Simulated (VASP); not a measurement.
# MgO (Pm-3m) in VASP: single point with r2SCAN

Aim: the single point of MgO with r2SCAN.

Everything below comes from runs of VASP 6.6.1. Logs are shortened: lines on timing, memory, paths and dates and some standing lists are left out, and cuts for length are marked.

## 1. The cell of the first run

It takes space group Pm-3m (No. 221, cubic). The conventional cell has a = 2.660 Å, b = 2.660 Å, c = 2.660 Å, α = 90.00°, β = 90.00°, γ = 90.00°. Within 3.0 Å of Mg (site symmetry m-3m) lie 8 O at 2.30 Å and 6 Mg at 2.66 Å. Within 3.0 Å of O (site symmetry m-3m) lie 8 Mg at 2.30 Å and 6 O at 2.66 Å.

## 2. Single point, r2SCAN

POSCAR reads:

```
MgO
1.0
    2.6604928845      0.0000000000      0.0000000000
    0.0000000000      2.6604928845      0.0000000000
    0.0000000000      0.0000000000      2.6604928845
Mg O
1 1
Direct
    0.0000000000      0.0000000000      0.0000000000
    0.5000000000      0.5000000000      0.5000000000
```

INCAR.step1 reads:

```
SYSTEM = MgO
PREC = Accurate
ENCUT = 920
ISMEAR = 0
SIGMA = 0.05
LREAL = .FALSE.
LASPH = .TRUE.
NELM = 120
NBANDS = 15
GGA = PE
ALGO = Normal
EDIFF = 1E-5
LWAVE = .TRUE.
LCHARG = .FALSE.
GGA_COMPAT = .FALSE.
```

INCAR.step2 reads:

```
SYSTEM = MgO
PREC = Accurate
ENCUT = 920
EDIFF = 1E-6
ISMEAR = 0
SIGMA = 0.05
LREAL = .FALSE.
LASPH = .TRUE.
NELM = 120
ALGO = Normal
ISIF = 2
LWAVE = .FALSE.
LCHARG = .FALSE.
METAGGA = R2SCAN
LMIXTAU = .TRUE.
NBANDS = 15
ISTART = 1
GGA_COMPAT = .FALSE.
```

KPOINTS reads:

```
Automatic mesh
0
G
  8 8 8
  0 0 0
```

Potentials or basis: VASP PAW PBE potentials, release 64 (Mg_sv, O).

Launch:

```console
$ cat potpaw_PBE.64/Mg_sv/POTCAR potpaw_PBE.64/O/POTCAR > POTCAR
$ cp INCAR.step1 INCAR
$ mpirun -np 1 vasp_std > vasp.out
$ cp INCAR.step2 INCAR
$ mpirun -np 1 vasp_std > vasp.out
```

OUTCAR:

```text
SYSTEM = MgO
   PREC = Accurate
   ENCUT = 920
   EDIFF = 1E-6
   ISMEAR = 0
   LREAL = .FALSE.
   LASPH = .TRUE.
   NELM = 120
   ISIF = 2
   METAGGA = R2SCAN
   ISTART = 1

 ion  position               nearest neighbor table
   1  0.000  0.000  0.000-
   2  0.500  0.500  0.500-

  LATTYP: Found a simple cubic cell.
 ALAT       =     2.6604928845

  Lattice vectors:

 A1 = (   2.6604928845,   0.0000000000,   0.0000000000)
 A2 = (   0.0000000000,   2.6604928845,   0.0000000000)
 A3 = (   0.0000000000,   0.0000000000,   2.6604928845)

Analysis of symmetry for initial positions (statically):
=====================================================================
 Subroutine PRICEL returns:
 Original cell was already a primitive cell.

 Routine SETGRP: Setting up the symmetry group for a
 simple cubic supercell.

 Subroutine GETGRP returns: Found 48 space group operations
 (whereof 48 operations were pure point group operations)
 out of a pool of 48 trial point group operations.

The static configuration has the point symmetry O_h .

Analysis of symmetry for dynamics (positions and initial velocities):
=====================================================================
 Subroutine PRICEL returns:
 Original cell was already a primitive cell.

 Routine SETGRP: Setting up the symmetry group for a
 simple cubic supercell.

 Subroutine GETGRP returns: Found 48 space group operations
 (whereof 48 operations were pure point group operations)
 out of a pool of 48 trial point group operations.

The dynamic configuration has the point symmetry O_h .

 Subroutine INISYM returns: Found 48 space group operations
 (whereof 48 operations are pure point group operations),
 and found     1 'primitive' translations

----------------------------------------------------------------------------------------

                                     Primitive cell

  volume of cell :      18.8316

  direct lattice vectors                    reciprocal lattice vectors
     2.660492884  0.000000000  0.000000000     0.375870203  0.000000000  0.000000000
     0.000000000  2.660492884  0.000000000     0.000000000  0.375870203  0.000000000
     0.000000000  0.000000000  2.660492884     0.000000000  0.000000000  0.375870203

  length of vectors
     2.660492884  2.660492884  2.660492884     0.375870203  0.375870203  0.375870203

  position of ions in fractional coordinates (direct lattice)
     0.000000000  0.000000000  0.000000000
     0.500000000  0.500000000  0.500000000

  ion indices of the primitive-cell ions
   primitive index   ion index
                 1           1
                 2           2

----------------------------------------------------------------------------------------

 KPOINTS: Automatic mesh

Automatic generation of k-mesh.
 Grid dimensions read from file:
 generate k-points for:    8    8    8

 Generating k-lattice:

  Cartesian coordinates                     Fractional coordinates (reciprocal lattice)
     0.046983775  0.000000000  0.000000000     0.125000000  0.000000000  0.000000000
     0.000000000  0.046983775  0.000000000     0.000000000  0.125000000  0.000000000
     0.000000000  0.000000000  0.046983775     0.000000000  0.000000000  0.125000000

  Length of vectors
     0.046983775  0.046983775  0.046983775

  Shift w.r.t. Gamma in fractional coordinates (k-lattice)
     0.000000000  0.000000000  0.000000000

 Subroutine IBZKPT returns following result:
 ===========================================

 Found     35 irreducible k-points:

 Following reciprocal coordinates:
            Coordinates               Weight
  0.000000  0.000000  0.000000      1.000000
  0.125000  0.000000  0.000000      6.000000
  0.250000  0.000000  0.000000      6.000000
  0.375000  0.000000  0.000000      6.000000
  0.500000  0.000000  0.000000      3.000000
  0.125000  0.125000  0.000000     12.000000
[... 16 lines left out ...]
  0.375000  0.375000  0.125000     24.000000
  0.500000  0.375000  0.125000     24.000000
 [... further k-points ...]
   k-points           NKPTS =     35   k-points in BZ     NKDIM =     35   number of bands    NBANDS=     15
   number of dos      NEDOS =    301   number of ions     NIONS =      2
   total plane-waves  NPLWV =  21952
   dimension x,y,z NGX =    28 NGY =   28 NGZ =   28
   dimension x,y,z NGXF=    56 NGYF=   56 NGZF=   56
   ions per type =               1   1
   NGX,Y,Z   is equivalent  to a cutoff of  17.50, 17.50, 17.50 a.u.
   NGXF,Y,Z  is equivalent  to a cutoff of  34.99, 34.99, 34.99 a.u.
 SYSTEM =  MgO
   PREC   = accura    normal or accurate (medium, high low for compatibility)
   ISTART =      1    job   : 0-new  1-cont  2-samecut
   ICHARG =      0    charge: 1-file 2-atom 10-const
   ISPIN  =      1    spin polarized calculation?
   LNONCOLLINEAR =      F non collinear calculations
   LSORBIT =      F    spin-orbit coupling
   LASPH  =      T    aspherical Exc in radial PAW
   ENCUT  =  920.0 eV  67.62 Ry    8.22 a.u.   6.58  6.58  6.58*2*pi/ulx,y,z
   NELM   =    120;   NELMIN=  2; NELMDL=  0     # of ELM steps
   EDIFF  = 0.1E-05   stopping-criterion for ELM
   LREAL  =      F    real-space projection
   EDIFFG = 0.1E-04   stopping-criterion for IOM
   NSW    =      0    number of steps for IOM
   IBRION =     -1    ionic relax: 0-MD 1-quasi-New 2-CG
   NFREE  =      0    steps in history (QN), initial steepest desc. (CG)
   ISIF   =      2    stress and relaxation
   ISYM   =      2    0-nonsym 1-usesym 2-fastsym
   POTIM  = 0.5000    time-step for ionic-motion
   TEBEG  =    0.0;   TEEND  =   0.0 temperature during run
   PSTRESS=    0.0 pullay stress
   NELECT =      16.0000    total number of electrons
   NUPDOWN=      -1.0000    fix difference up-down
   EMIN   =  10.00;   EMAX   =-10.00  energy-range for DOS
   EFERMI =   0.00;   METHOD = LEGACY
   ISMEAR =     0;   SIGMA  =   0.05  broadening in eV -4-tet -1-fermi 0-gaus
   EFERMI_NEDOS =   21; number of points for ismear=-14 and -15
   IALGO  =     38    algorithm
   IMIX   =      4    mixing-type and parameters
     AMIX     =   0.40;   BMIX     =  1.00
     AMIX_MAG =   1.60;   BMIX_MAG =  1.00
  volume/ion in A,a.u.               =       9.42        63.54
  Fermi-wavevector in a.u.,A,eV,Ry     =   1.550551  2.930117 32.711241  2.404208
  Thomas-Fermi vector in A             =   2.655198
   LORBIT       =      0    0 simple, 1 ext, 2 COOP (PROOUT), +10 PAW based schemes
   METAGGA = R2SCAN    functional components
   LHFCALC =     F    Hartree Fock is set to
   AEXX    =    0.0000 exact exchange contribution
   IVDW    =     0    specifies the selected vdW correction
   LEPSILON=     F    determine dielectric tensor
   LRPA    =     F    only Hartree local field effects (RPA)
 non-spin polarized calculation
 Gauss-broadening in eV      SIGMA  =   0.05
  energy-cutoff  :      920.00
  volume of cell :       18.83
 maximum number of plane-waves:      1222
 NGX is ok and might be reduce to    28

 number of electron      16.0000006 magnetization

 Free energy of the ion-electron system (eV)
  ---------------------------------------------------
  ext. energy  EPLUGINS =         0.00000000
  ---------------------------------------------------
  free energy    TOTEN  =       -14.52813274 eV

  energy without entropy =      -14.52813274  energy(sigma->0) =      -14.52813274

 E-fermi :   4.6378     XC(G=0): -12.1126

 val. band max:        4.1767992042   @ k =   0.5000   0.5000   0.0000
 cond. band min:       7.3025050221   @ k =   0.0000   0.0000   0.0000
 fundamental gap:      3.1257058179
 Fermi energy:         4.6378326944

 k-point     1 :       0.0000    0.0000    0.0000
  band No.  band energies     occupation
      1     -73.5072      2.00000
      2     -38.5678      2.00000
      3     -38.5678      2.00000
      4     -38.5678      2.00000
      5     -15.1098      2.00000
      6       3.1700      2.00000
      7       3.1700      2.00000
      8       3.1700      2.00000
      9       7.3025      0.00000
     10      15.5707      0.00000
     11      15.5707      0.00000
     12      25.5004      0.00000
     13      25.5004      0.00000
     14      25.5004      0.00000
     15      32.7283      0.00000

 k-point     2 :       0.1250    0.0000    0.0000
  band No.  band energies     occupation
      1     -73.5056      2.00000
      2     -38.5844      2.00000
      3     -38.5663      2.00000
      4     -38.5663      2.00000
      5     -14.9645      2.00000
      6       2.0108      2.00000
      7       3.2329      2.00000
      8       3.2329      2.00000
      9       8.1592      0.00000
     10      15.8444      0.00000
     11      15.8997      0.00000
     12      25.2008      0.00000
     13      25.2008      0.00000
     14      25.8071      0.00000
     15      31.4013      0.00000

 k-point     3 :       0.2500    0.0000    0.0000
  band No.  band energies     occupation
      1     -73.5019      2.00000
      2     -38.6244      2.00000
      3     -38.5627      2.00000
      4     -38.5627      2.00000
      5     -14.5873      2.00000
      6       0.0281      2.00000
      7       3.3894      2.00000
      8       3.3894      2.00000
      9       9.5956      0.00000
     10      15.9141      0.00000
     11      16.8760      0.00000
     12      24.3661      0.00000
     13      24.3661      0.00000
     14      27.3736      0.00000
     15      28.0776      0.00000
[... 343 lines left out ...]
 k-point    23 :       0.3750    0.3750    0.1250
  band No.  band energies     occupation
      1     -73.4878      2.00000
      2     -38.6485      2.00000
      3     -38.6463      2.00000
      4     -38.5659      2.00000
      5     -13.3411      2.00000
      6      -0.2750      2.00000
      7       0.0843      2.00000
      8       3.3409      2.00000
      9      11.5288      0.00000
     10      15.1512      0.00000
     11      16.5108      0.00000
     12      20.5999      0.00000
     13      23.5753      0.00000
     14      24.5686      0.00000
     15      29.4376      0.00000

 k-point    24 :       0.5000    0.3750    0.1250
  band No.  band energies     occupation
      1     -73.4864      2.00000
      2     -38.6627      2.00000
      3     -38.6449      2.00000
      4     -38.5644      2.00000
      5     -13.2011      2.00000
      6      -0.6075      2.00000
      7       0.1740      2.00000
      8       3.4469      2.00000
      9      10.9626      0.00000
     10      15.7296      0.00000
     11      16.2755      0.00000
     12      20.0885      0.00000
     13      23.9018      0.00000
     14      24.3442      0.00000
     15      28.7038      0.00000

 [... further k-points ...]

------------------------ aborting loop because EDIFF is reached ----------------------------------------

  FORCE on cell =-STRESS in cart. coord.  units (eV):
  Direction    XX          YY          ZZ          XY          YZ          ZX
  --------------------------------------------------------------------------------------
  -------------------------------------------------------------------------------------
  Total       -0.6846195     -0.6846195     -0.6846195      0.0000000      0.0000000     -0.0000000
  in kB      -58.2469961    -58.2469961    -58.2469961      0.0000000      0.0000000     -0.0000000
  external PRESSURE =     -58.2469961 kB  Pullay stress =       0.0000000 kB

 VOLUME and BASIS-vectors are now :
 -----------------------------------------------------------------------------
  energy-cutoff  :      920.00
  volume of cell :       18.83
      direct lattice vectors                 reciprocal lattice vectors
     2.660492884  0.000000000  0.000000000     0.375870203  0.000000000  0.000000000
     0.000000000  2.660492884  0.000000000     0.000000000  0.375870203  0.000000000
     0.000000000  0.000000000  2.660492884     0.000000000  0.000000000  0.375870203

 POSITION                                       TOTAL-FORCE (eV/Angst)
 -----------------------------------------------------------------------------------
      0.00000      0.00000      0.00000         0.000000      0.000000      0.000000
      1.33025      1.33025      1.33025         0.000000      0.000000      0.000000
 -----------------------------------------------------------------------------------
    total drift:                               -0.000000      0.000000      0.000000

  FREE ENERGIE OF THE ION-ELECTRON SYSTEM (eV)
  ---------------------------------------------------
  free  energy   TOTEN  =       -14.5281327408 eV

  energy  without entropy=      -14.5281327408  energy(sigma->0) =      -14.52813274
```

Wall time 32 s (1 thread of Intel Xeon 6975P-C (Granite Rapids), shared host); peak memory 0.16 GiB.

Results:

- Free energy: -14.5281 eV
- Pressure: -5.8 GPa
- Band gap on the k mesh: 3.13 eV (least direct gap 4.13 eV)

Caveat: the cell stands under tension; the PAW data sets were made with another functional, which shifts forces and pressure a little. A k mesh can miss the band edges.
